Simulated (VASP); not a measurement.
# Ag in VASP: single point with PBEsol

Aim: the single point of Ag with PBEsol.

All numbers are computed with VASP 6.6.1; they aren't measurements. Logs are shortened: lines on timing, memory, paths and dates and some standing lists are left out, and cuts for length are marked.

### 1 The cell of the first run

The cell holds a slab with vacuum, 4 atoms: a = 2.926 Å, b = 2.926 Å, c = 29.552 Å, α = 90.00°, β = 90.00°, γ = 120.00°.

### 2 Single point, PBEsol

Input file INCAR:

```
SYSTEM = Ag
ALGO = Normal
DIPOL = 0.5 0.5 0.664
EDIFF = 1E-6
ENCUT = 400
GGA = PS
GGA_COMPAT = .FALSE.
IDIPOL = 3
ISIF = 2
ISMEAR = 1
LASPH = .TRUE.
LCHARG = .FALSE.
LDIPOL = .TRUE.
LREAL = .FALSE.
LWAVE = .FALSE.
NBANDS = 30
NELM = 120
NELMDL = -8
PREC = Accurate
SIGMA = 0.1
```

Input file KPOINTS:

```
k-points
0
G
  21 21 1
  0 0 0
```

Input file POSCAR:

```
Ag
1.0
    2.9261087287      0.0000000000      0.0000000000
   -1.4630543644      2.5340844933      0.0000000000
    0.0000000000      0.0000000000     29.5520045009
Ag
4
Direct
    0.3333333333      0.6666666667      0.5483203794
    1.0000000000      0.0000000000      0.6250947149
    0.6666666667      0.3333333333      0.7031328095
    0.3333333333      0.6666666667      0.7803852771
```

Potentials or basis: VASP PAW PBE potentials, release 64 (Ag).

Started as:

```console
$ cat potpaw_PBE.64/Ag/POTCAR > POTCAR
$ mpirun -np 1 vasp_std > vasp.out
```

OUTCAR:

```text
SYSTEM = Ag
   EDIFF = 1E-6
   ENCUT = 400
   GGA = PS
   ISIF = 2
   ISMEAR = 1
   LASPH = .TRUE.
   LREAL = .FALSE.
   NELM = 120
   NELMDL = -8
   PREC = Accurate

 ion  position               nearest neighbor table
   1  0.333  0.667  0.548-   2 2.83   2 2.83   2 2.83
   2  0.000  0.000  0.625-   1 2.83   1 2.83   1 2.83   3 2.86   3 2.86   3 2.86
   3  0.667  0.333  0.703-   4 2.84   4 2.84   4 2.84   2 2.86   2 2.86   2 2.86
   4  0.333  0.667  0.780-   3 2.84   3 2.84   3 2.84

  LATTYP: Found a hexagonal cell.
 ALAT       =     2.9261087287
 C/A-ratio  =    10.0994211907

  Lattice vectors:

 A1 = (   2.9261087287,   0.0000000000,   0.0000000000)
 A2 = (  -1.4630543644,   2.5340844933,   0.0000000000)
 A3 = (   0.0000000000,   0.0000000000,  29.5520045009)

Analysis of symmetry for initial positions (statically):
=====================================================================
 Subroutine PRICEL returns:
 Original cell was already a primitive cell.

 Routine SETGRP: Setting up the symmetry group for a
 hexagonal supercell.

 Subroutine GETGRP returns: Found  6 space group operations
 (whereof  6 operations were pure point group operations)
 out of a pool of 24 trial point group operations.

The static configuration has the point symmetry C_3v.

Analysis of symmetry for dynamics (positions and initial velocities):
=====================================================================
 Subroutine PRICEL returns:
 Original cell was already a primitive cell.

 Routine SETGRP: Setting up the symmetry group for a
 hexagonal supercell.

 Subroutine GETGRP returns: Found  6 space group operations
 (whereof  6 operations were pure point group operations)
 out of a pool of 24 trial point group operations.

The dynamic configuration has the point symmetry C_3v.

 Subroutine INISYM returns: Found  6 space group operations
 (whereof  6 operations are pure point group operations),
 and found     1 'primitive' translations

----------------------------------------------------------------------------------------

                                     Primitive cell

  volume of cell :     219.1283

  direct lattice vectors                    reciprocal lattice vectors
     2.926108729  0.000000000  0.000000000     0.341750800  0.197309917  0.000000000
    -1.463054364  2.534084493  0.000000000     0.000000000  0.394619833  0.000000000
[... 96 lines left out ...]
   ISYM   =      2    0-nonsym 1-usesym 2-fastsym
   POTIM  = 0.5000    time-step for ionic-motion
   TEBEG  =    0.0;   TEEND  =   0.0 temperature during run
   PSTRESS=    0.0 pullay stress
   NELECT =      44.0000    total number of electrons
   NUPDOWN=      -1.0000    fix difference up-down
   EMIN   =  10.00;   EMAX   =-10.00  energy-range for DOS
   EFERMI =   0.00;   METHOD = LEGACY
   ISMEAR =     1;   SIGMA  =   0.10  broadening in eV -4-tet -1-fermi 0-gaus
   EFERMI_NEDOS =   21; number of points for ismear=-14 and -15
   IALGO  =     38    algorithm
   IMIX   =      4    mixing-type and parameters
     AMIX     =   0.40;   BMIX     =  1.00
     AMIX_MAG =   1.60;   BMIX_MAG =  1.00
  volume/ion in A,a.u.               =      54.78       369.69
  Fermi-wavevector in a.u.,A,eV,Ry     =   0.958649  1.811584 12.503858  0.919008
  Thomas-Fermi vector in A             =   2.087775
   LORBIT       =      0    0 simple, 1 ext, 2 COOP (PROOUT), +10 PAW based schemes
   GGA     = PS    functional components
   LHFCALC =     F    Hartree Fock is set to
   AEXX    =    0.0000 exact exchange contribution
   IVDW    =     0    specifies the selected vdW correction
   LEPSILON=     F    determine dielectric tensor
   LRPA    =     F    only Hartree local field effects (RPA)
 non-spin polarized calculation
 Methfessel and Paxton  Order N= 1 SIGMA  =   0.10
  energy-cutoff  :      400.00
  volume of cell :      219.13
 maximum number of plane-waves:      4021
 NGX is ok and might be reduce to    20

 dipolmoment           0.000000      0.000000     -0.008385 electrons x Angstroem

 number of electron      43.9999999 magnetization

 dipolmoment           0.000000      0.000000      0.000296 electrons x Angstroem

 Free energy of the ion-electron system (eV)
  ---------------------------------------------------
  ext. energy  EPLUGINS =         0.00000000
  ---------------------------------------------------
  free energy    TOTEN  =       -12.25224967 eV

  energy without entropy =      -12.25216016  energy(sigma->0) =      -12.25221983

 E-fermi :  -0.5674     XC(G=0):  -4.4372

 val. band max:       -0.5820376622   @ k =   0.2857   0.2381   0.0000
 cond. band min:      -0.5596157056   @ k =   0.3810   0.0952   0.0000
 fundamental gap:      0.0224219566
 Fermi energy:        -0.5674490105

 k-point     1 :       0.0000    0.0000    0.0000
  band No.  band energies     occupation
      1      -8.0253      2.00000
      2      -7.0606      2.00000
      3      -6.7494      2.00000
      4      -6.5491      2.00000
      5      -5.3348      2.00000
      6      -5.3348      2.00000
[... 781 lines left out ...]
     29       6.0083      0.00000
     30       7.1431      0.00000

 [... further k-points ...]

------------------------ aborting loop because EDIFF is reached ----------------------------------------

 vacuum level on the upper side and lower side of the slab       (xc-potential included)        -0.006        -0.012

  FORCE on cell =-STRESS in cart. coord.  units (eV):
  Direction    XX          YY          ZZ          XY          YZ          ZX
  --------------------------------------------------------------------------------------
  -------------------------------------------------------------------------------------
  Total       -2.7829824     -2.7829824     -0.2303472      0.0000000      0.0000000     -0.0000000
  in kB      -20.3480384    -20.3480384     -1.6842049      0.0000000      0.0000000     -0.0000000
  external PRESSURE =     -14.1267605 kB  Pullay stress =       0.0000000 kB

 VOLUME and BASIS-vectors are now :
 -----------------------------------------------------------------------------
  energy-cutoff  :      400.00
  volume of cell :      219.13
      direct lattice vectors                 reciprocal lattice vectors
     2.926108729  0.000000000  0.000000000     0.341750800  0.197309917  0.000000000
    -1.463054364  2.534084493  0.000000000     0.000000000  0.394619833  0.000000000
     0.000000000  0.000000000 29.552004501     0.000000000  0.000000000  0.033838652

 POSITION                                       TOTAL-FORCE (eV/Angst)
 -----------------------------------------------------------------------------------
     -0.00000      1.68939     16.20397        -0.000000     -0.000000     -0.044500
      0.00000      0.00000     18.47280         0.000000      0.000000      0.100660
      1.46305      0.84469     20.77898         0.000000     -0.000000     -0.050767
     -0.00000      1.68939     23.06195        -0.000000     -0.000000     -0.005393
 -----------------------------------------------------------------------------------
    total drift:                                0.000000     -0.000000     -0.000845

  FREE ENERGIE OF THE ION-ELECTRON SYSTEM (eV)
  ---------------------------------------------------
  free  energy   TOTEN  =       -12.2522496709 eV

  energy  without entropy=      -12.2521601579  energy(sigma->0) =      -12.25221983

 vacuum level on the upper side and lower side of the slab         3.968         3.963
```

stdout:

```text
POSCAR found type information on POSCAR Ag
 POSCAR found :  1 types and       4 ions
 scaLAPACK will be used
 -----------------------------------------------------------------------------
|                                                                             |
|                                                                             |
|     You enforced a specific xc type in the INCAR file but a different       |
|     I HOPE YOU KNOW WHAT YOU ARE DOING!                                     |
|                                                                             |
 -----------------------------------------------------------------------------

 LDA part: xc-table for (Slater+PW92), standard interpolation
 POSCAR, INCAR and KPOINTS ok, starting setup
 FFT: planning ... GRIDC
 FFT: planning ... GRID_SOFT
 FFT: planning ... GRID
 WAVECAR not read
 entering main loop
```

It took 5.2 min on 1 thread of Intel Xeon (Emerald Rapids), shared host; peak memory 0.35 GiB.

What came out:

- Free energy: -12.2522 eV
- Largest force: 0.101 eV/Å
- Band gap on the k mesh: zero (bands 22 and 23 overlap by 6.22 eV)

Forces on the atoms (eV/Å):
```
Ag   0.000  0.000 -0.044
Ag   0.000  0.000  0.101
Ag   0.000  0.000 -0.051
Ag   0.000  0.000 -0.005
```

Caveat: the PAW data sets were made with another functional, which shifts forces and pressure a little.

The gap in the log of VASP goes by the Fermi energy; the results here count the filled bands.